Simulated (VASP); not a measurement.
ZnF2 (CdI2 type), 3 atoms in the cell. It takes space group P-3m1 (No. 164, trigonal). The conventional cell has a = 3.177 Å, b = 3.177 Å, c = 5.102 Å, α = 90.00°, β = 90.00°, γ = 120.00°. Zn (site symmetry -3m) has 6 F at 2.08 Å within 2.8 Å. F (site symmetry 3m) has 3 Zn at 2.08 Å and 3 F at 2.68 Å within 2.8 Å. 

```yaml
Program: VASP 6.6.1
Task: single point
Functional: PBE
Potentials_or_basis: VASP PAW PBE potentials, release 64 (Zn, F)
Cutoff: 520 eV
k_mesh: 14 × 14 × 8
Occupations: fermi-dirac, width 0.05 eV
Spin: no spin polarisation
Dipole_correction: no
Further_INCAR_settings: ALGO = Normal; EDIFF = 1e-07; NBANDS = 20
```

Potentials or basis: VASP PAW PBE potentials, release 64 (Zn, F).

Run with:

```console
$ cat potpaw_PBE.64/Zn/POTCAR potpaw_PBE.64/F/POTCAR > POTCAR
$ mpirun -np 1 vasp_std > vasp.out
```

Hardware: 1 thread of Intel(R) Xeon(R) Platinum 8488C (Sapphire Rapids) (shared host).

Task: Estimate the wall time of this run.

Result: Wall time 60 s on 1 thread of Intel(R) Xeon(R) Platinum 8488C (Sapphire Rapids), on a shared host, peak memory 0.25 GiB. Counts: scf iterations 15, k points 168.
